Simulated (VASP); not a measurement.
# Mg (P6_3/mmc) in VASP: a series of runs

The runs below take Mg through relaxation of cell and atoms, single point, with LDA.

All numbers are computed with VASP 6.6.1; they aren't measurements. Logs are shortened: lines on timing, memory, paths and dates and some standing lists are left out, and cuts for length are marked.

## Step 1: The cell of the first run

It takes space group P6_3/mmc (No. 194, hexagonal). Conventional cell: a = 3.209 Å, b = 3.209 Å, c = 5.210 Å, α = 90.00°, β = 90.00°, γ = 120.00°. Mg (site symmetry -6m2) has 12 Mg at 3.20 to 3.21 Å within 4.2 Å.

## Step 2: Relaxation of cell and atoms, LDA

INCAR reads:

```
  PREC = Accurate
  ENCUT = 840
  EDIFF = 1E-7
  ISMEAR = 0
  SIGMA = 0.1
  LREAL = False
  LASPH = True
  NELM = 120
  ALGO = Normal
  ISIF = 3
  LWAVE = False
  LCHARG = False
  GGA = CA
  IBRION = 2
  NSW = 100
  EDIFFG = -0.002
  GGA_COMPAT = False
  NELMIN = 4
```

KPOINTS reads:

```
Automatic mesh
0
Gamma
  15 15 8
```

POSCAR reads:

```
Mg
1.0
    3.2093000000      0.0000000000      0.0000000000
   -1.6046500000      2.7793353300      0.0000000000
    0.0000000000      0.0000000000      5.2103000000
Mg
2
Direct
    0.3333333300      0.6666666700      0.2500000000
    0.6666666700      0.3333333300      0.7500000000
```

Potentials or basis: VASP PAW LDA potentials, release 64 (Mg_sv).

Started as:

```sh
$ cat potpaw_LDA.64/Mg_sv/POTCAR > POTCAR
$ mpirun -np 1 vasp_std > vasp.out
```

OUTCAR:

```text
PREC = Accurate
   ENCUT = 840
   EDIFF = 1E-7
   ISMEAR = 0
   LREAL = False
   LASPH = True
   NELM = 120
   ISIF = 3
   GGA = CA
   IBRION = 2
   NSW = 100
   EDIFFG = -0.002
   NELMIN = 4

 ion  position               nearest neighbor table
   1  0.333  0.667  0.250-
   2  0.667  0.333  0.750-

  LATTYP: Found a hexagonal cell.
 ALAT       =     3.2093000000
 C/A-ratio  =     1.6235004518

  Lattice vectors:

 A1 = (   3.2093000000,   0.0000000000,   0.0000000000)
 A2 = (  -1.6046500000,   2.7793353300,   0.0000000000)
 A3 = (   0.0000000000,   0.0000000000,   5.2103000000)

Analysis of symmetry for initial positions (statically):
=====================================================================
 Subroutine PRICEL returns:
 Original cell was already a primitive cell.

 Routine SETGRP: Setting up the symmetry group for a
 hexagonal supercell.

 Subroutine GETGRP returns: Found 24 space group operations
 (whereof 12 operations were pure point group operations)
 out of a pool of 24 trial point group operations.

The static configuration has the point symmetry D_3d.
 The point group associated with its full space group is D_6h.

Analysis of symmetry for dynamics (positions and initial velocities):
=====================================================================
 Subroutine PRICEL returns:
 Original cell was already a primitive cell.

 Routine SETGRP: Setting up the symmetry group for a
 hexagonal supercell.

 Subroutine GETGRP returns: Found 24 space group operations
 (whereof 12 operations were pure point group operations)
 out of a pool of 24 trial point group operations.

The dynamic configuration has the point symmetry D_3d.
 The point group associated with its full space group is D_6h.

 Subroutine INISYM returns: Found 24 space group operations
 (whereof 12 operations are pure point group operations),
 and found     1 'primitive' translations

----------------------------------------------------------------------------------------

                                     Primitive cell

  volume of cell :      46.4744

  direct lattice vectors                    reciprocal lattice vectors
     3.209300000  0.000000000  0.000000000     0.311594429  0.179899127  0.000000000
    -1.604650000  2.779335330  0.000000000     0.000000000  0.359798254  0.000000000
     0.000000000  0.000000000  5.210300000     0.000000000  0.000000000  0.191927528

  length of vectors
     3.209300000  3.209300001  5.210300000     0.359798255  0.359798254  0.191927528

  position of ions in fractional coordinates (direct lattice)
     0.333333330  0.666666670  0.250000000
     0.666666670  0.333333330  0.750000000

  ion indices of the primitive-cell ions
   primitive index   ion index
                 1           1
                 2           2

----------------------------------------------------------------------------------------

 KPOINTS: Automatic mesh

Automatic generation of k-mesh.
 Grid dimensions read from file:
 generate k-points for:   15   15    8

 Generating k-lattice:

  Cartesian coordinates                     Fractional coordinates (reciprocal lattice)
     0.020772962  0.011993275  0.000000000     0.066666667 -0.000000000  0.000000000
     0.000000000  0.023986550  0.000000000     0.000000000  0.066666667  0.000000000
     0.000000000  0.000000000  0.023990941     0.000000000  0.000000000  0.125000000

  Length of vectors
     0.023986550  0.023986550  0.023990941

  Shift w.r.t. Gamma in fractional coordinates (k-lattice)
     0.000000000  0.000000000  0.000000000

 Subroutine IBZKPT returns following result:
 ===========================================

 Found    135 irreducible k-points:

 Following reciprocal coordinates:
            Coordinates               Weight
  0.000000  0.000000  0.000000      1.000000
  0.066667  0.000000  0.000000      6.000000
  0.133333  0.000000  0.000000      6.000000
  0.200000  0.000000  0.000000      6.000000
  0.266667  0.000000  0.000000      6.000000
  0.333333  0.000000  0.000000      6.000000
[... 16 lines left out ...]
  0.333333  0.200000  0.000000     12.000000
  0.400000  0.200000  0.000000      6.000000
 [... further k-points ...]
   k-points           NKPTS =    135   k-points in BZ     NKDIM =    135   number of bands    NBANDS=     14
   number of dos      NEDOS =    301   number of ions     NIONS =      2
   total plane-waves  NPLWV =  45000
   dimension x,y,z NGX =    30 NGY =   30 NGZ =   50
   dimension x,y,z NGXF=    60 NGYF=   60 NGZF=  100
   ions per type =               2
   NGX,Y,Z   is equivalent  to a cutoff of  15.54, 15.54, 15.95 a.u.
   NGXF,Y,Z  is equivalent  to a cutoff of  31.08, 31.08, 31.91 a.u.
 SYSTEM =  unknown system
   PREC   = accura    normal or accurate (medium, high low for compatibility)
   ISTART =      0    job   : 0-new  1-cont  2-samecut
   ICHARG =      2    charge: 1-file 2-atom 10-const
   ISPIN  =      1    spin polarized calculation?
   LNONCOLLINEAR =      F non collinear calculations
   LSORBIT =      F    spin-orbit coupling
   LASPH  =      T    aspherical Exc in radial PAW
   ENCUT  =  840.0 eV  61.74 Ry    7.86 a.u.   7.58  7.58 12.31*2*pi/ulx,y,z
   NELM   =    120;   NELMIN=  4; NELMDL= -5     # of ELM steps
   EDIFF  = 0.1E-06   stopping-criterion for ELM
   LREAL  =      F    real-space projection
   EDIFFG = -.2E-02   stopping-criterion for IOM
   NSW    =    100    number of steps for IOM
   IBRION =      2    ionic relax: 0-MD 1-quasi-New 2-CG
   NFREE  =      1    steps in history (QN), initial steepest desc. (CG)
   ISIF   =      3    stress and relaxation
   ISYM   =      2    0-nonsym 1-usesym 2-fastsym
   POTIM  = 0.5000    time-step for ionic-motion
   TEBEG  =    0.0;   TEEND  =   0.0 temperature during run
   PSTRESS=    0.0 pullay stress
   NELECT =      20.0000    total number of electrons
   NUPDOWN=      -1.0000    fix difference up-down
   EMIN   =  10.00;   EMAX   =-10.00  energy-range for DOS
   EFERMI =   0.00;   METHOD = LEGACY
   ISMEAR =     0;   SIGMA  =   0.10  broadening in eV -4-tet -1-fermi 0-gaus
   EFERMI_NEDOS =   21; number of points for ismear=-14 and -15
   IALGO  =     38    algorithm
   IMIX   =      4    mixing-type and parameters
     AMIX     =   0.40;   BMIX     =  1.00
     AMIX_MAG =   1.60;   BMIX_MAG =  1.00
  volume/ion in A,a.u.               =      23.24       156.81
  Fermi-wavevector in a.u.,A,eV,Ry     =   1.235986  2.335675 20.785090  1.527661
  Thomas-Fermi vector in A             =   2.370613
   LORBIT       =      0    0 simple, 1 ext, 2 COOP (PROOUT), +10 PAW based schemes
   GGA     = CA    functional components
   LHFCALC =     F    Hartree Fock is set to
   AEXX    =    0.0000 exact exchange contribution
   IVDW    =     0    specifies the selected vdW correction
   LEPSILON=     F    determine dielectric tensor
   LRPA    =     F    only Hartree local field effects (RPA)
 conjugate gradient relaxation of ions
 non-spin polarized calculation
 Gauss-broadening in eV      SIGMA  =   0.10
  energy-cutoff  :      840.00
  volume of cell :       46.47
 maximum number of plane-waves:      2610
   NGX = 15   NGY = 15   NGZ = 25

--------------------------------------- Ionic step        1  -------------------------------------------

 number of electron      19.9999989 magnetization

 Free energy of the ion-electron system (eV)
  ---------------------------------------------------
  ext. energy  EPLUGINS =         0.00000000
  ---------------------------------------------------
  free energy    TOTEN  =        -3.51684736 eV

  energy without entropy =       -3.51162445  energy(sigma->0) =       -3.51423591

------------------------ aborting loop because EDIFF is reached ----------------------------------------

  FORCE on cell =-STRESS in cart. coord.  units (eV):
  Direction    XX          YY          ZZ          XY          YZ          ZX
  --------------------------------------------------------------------------------------
  -------------------------------------------------------------------------------------
  Total       -0.7438161     -0.7438161     -0.9543028      0.0000000      0.0000000      0.0000000
  in kB      -25.6426058    -25.6426058    -32.8990070      0.0000000      0.0000000      0.0000000
  external PRESSURE =     -28.0614062 kB  Pullay stress =       0.0000000 kB
[... 273 lines left out ...]
  energy  without entropy=       -3.5442527381  energy(sigma->0) =       -3.54659821

--------------------------------------- Ionic step        9  -------------------------------------------

 number of electron      20.0000005 magnetization

 Free energy of the ion-electron system (eV)
  ---------------------------------------------------
  ext. energy  EPLUGINS =         0.00000000
  ---------------------------------------------------
  free energy    TOTEN  =        -3.54895221 eV

  energy without entropy =       -3.54426668  energy(sigma->0) =       -3.54660945

 E-fermi :   2.5443     XC(G=0):  -9.1810

 val. band max:        2.5241616603   @ k =   0.3333   0.1333   0.1250
 cond. band min:       2.5567787587   @ k =   0.2667   0.2667   0.2500
 fundamental gap:      0.0326170984
 Fermi energy:         2.5443021043

 k-point     1 :       0.0000    0.0000    0.0000
  band No.  band energies     occupation
      1     -72.5740      2.00000
      2     -72.5693      2.00000
      3     -40.0853      2.00000
      4     -40.0473      2.00000
      5     -40.0473      2.00000
      6     -40.0408      2.00000
      7     -40.0404      2.00000
      8     -40.0404      2.00000
      9      -4.6470      2.00000
     10       0.8708      2.00000
     11       1.3991      2.00000
     12      13.6665      0.00000
     13      13.6665      0.00000
     14      13.8120      0.00000
[... 375 lines left out ...]
 k-point    24 :       0.4000    0.2000    0.0000
  band No.  band energies     occupation
      1     -72.5692      2.00000
      2     -72.5683      2.00000
      3     -40.0740      2.00000
      4     -40.0672      2.00000
      5     -40.0635      2.00000
      6     -40.0618      2.00000
      7     -40.0544      2.00000
      8     -40.0526      2.00000
      9       0.8561      2.00000
     10       0.8798      2.00000
     11       4.4624      0.00000
     12       5.8522      0.00000
     13       6.2245      0.00000
     14       6.5515      0.00000

 [... further k-points ...]

------------------------ aborting loop because EDIFF is reached ----------------------------------------

  FORCE on cell =-STRESS in cart. coord.  units (eV):
  Direction    XX          YY          ZZ          XY          YZ          ZX
  --------------------------------------------------------------------------------------
  -------------------------------------------------------------------------------------
  Total        0.0008385      0.0008385      0.0005194      0.0000000      0.0000000      0.0000000
  in kB        0.0311844      0.0311844      0.0193182      0.0000000      0.0000000      0.0000000
  external PRESSURE =       0.0272290 kB  Pullay stress =       0.0000000 kB
[... 17 lines left out ...]
  FREE ENERGIE OF THE ION-ELECTRON SYSTEM (eV)
  ---------------------------------------------------
  free  energy   TOTEN  =        -3.5489522148 eV

  energy  without entropy=       -3.5442666829  energy(sigma->0) =       -3.54660945

 reached required accuracy - stopping structural energy minimisation
```

It took 7.7 min on 1 thread of Intel Xeon 6975P-C (Granite Rapids), shared host; peak memory 0.28 GiB.

Results:

| Quantity | Value |
| --- | --- |
| Free energy | -3.5490 eV |
| Relaxed volume | 21.54 Å³/atom |
| Relaxed cell | a = 3.143 Å, b = 3.143 Å, c = 5.036 Å, α = 90.00°, β = 90.00°, γ = 120.00° |
| Space group after relaxing (to 0.1 Å) | P6_3/mmc (No. 194) |
| Energy gained by relaxing | 16.1 meV/atom |
| Ionic steps | 9 |
| Pressure after relaxing | 0.0 GPa |
| Band gap on the k mesh | zero (bands 10 and 11 overlap by 2.06 eV) |

The path:
```
step  energy change (eV)  largest force (eV/Å)  pressure (GPa)  volume (Å³)
   1              0.0000                0.0000           -2.81        46.47
   2             -0.0302                0.0000           -0.67        43.79
   3             -0.0319                0.0000            0.03        43.04
   4             -0.0319                0.0000           -0.04        43.11
   5             -0.0320                0.0000           -0.01        43.12
   6             -0.0321                0.0000            0.01        43.13
   7             -0.0321                0.0000           -0.06        43.13
   8             -0.0321                0.0000           -0.05        43.13
   9             -0.0321                0.0000            0.00        43.08
```

Final structure:
```
CELL_PARAMETERS angstrom
3.14280 0.00000 0.00000
-1.57140 2.72175 0.00000
0.00000 0.00000 5.03603
ATOMIC_POSITIONS crystal
Mg 0.33333 0.66667 0.25000
Mg 0.66667 0.33333 0.75000
```

LDA usually gives volumes a few per cent too small. Zero-point motion and thermal expansion aren't in these numbers.

## Step 3: Single point, LDA

This run uses another cell than the first one, of 21.60 Å³/atom.

INCAR reads:

```
SYSTEM = Mg
  ALGO = Normal
  EDIFF = 1E-7
  ENCUT = 520
  GGA = CA
  ISIF = 2
  ISMEAR = 0
  LASPH = .TRUE.
  LCHARG = .TRUE.
  LELF = .TRUE.
  LREAL = .FALSE.
  LVHAR = .TRUE.
  LWAVE = .FALSE.
  NBANDS = 9
  NELM = 60
  PREC = Accurate
  SIGMA = 0.1
```

KPOINTS reads:

```
k-points
0
G
  15 15 8
  0 0 0
```

POSCAR reads:

```
Mg
1.0
    3.1465729432      0.0000000000      0.0000000000
   -1.5732864716      2.7250121037      0.0000000000
    0.0000000000      0.0000000000      5.0386890187
Mg
2
Direct
    0.3333333333      0.6666666667      0.2500000000
    0.6666666667      0.3333333333      0.7500000000
```

Potentials or basis: VASP PAW LDA potentials, release 64 (Mg).

Started as:

```sh
$ cat potpaw_LDA.64/Mg/POTCAR > POTCAR
$ mpirun -np 1 vasp_std > vasp.out
```

It took 14 s on 1 thread of Intel Xeon 8481C, shared host; peak memory 0.18 GiB.

Results (log left out):

```
Free energy            : -3.6229 eV
Pressure               : -0.3 GPa
Band gap on the k mesh : zero (bands 2 and 3 overlap by 2.05 eV)
```

Levels at points of the mesh, in eV from the Fermi level:
| k point | band 1 | band 2 | band 3 | band 4 | band 5 |
| --- | --- | --- | --- | --- | --- |
| (0.00, 0.00, 0.00) | -7.18 | -1.67 | -1.14 | 11.11 | 11.11 |
| (0.00, 0.00, 0.50) | -5.71 | -5.71 | 5.42 | 5.42 | 11.87 |

The gap in the log of VASP goes by the Fermi energy; the results here count the filled bands.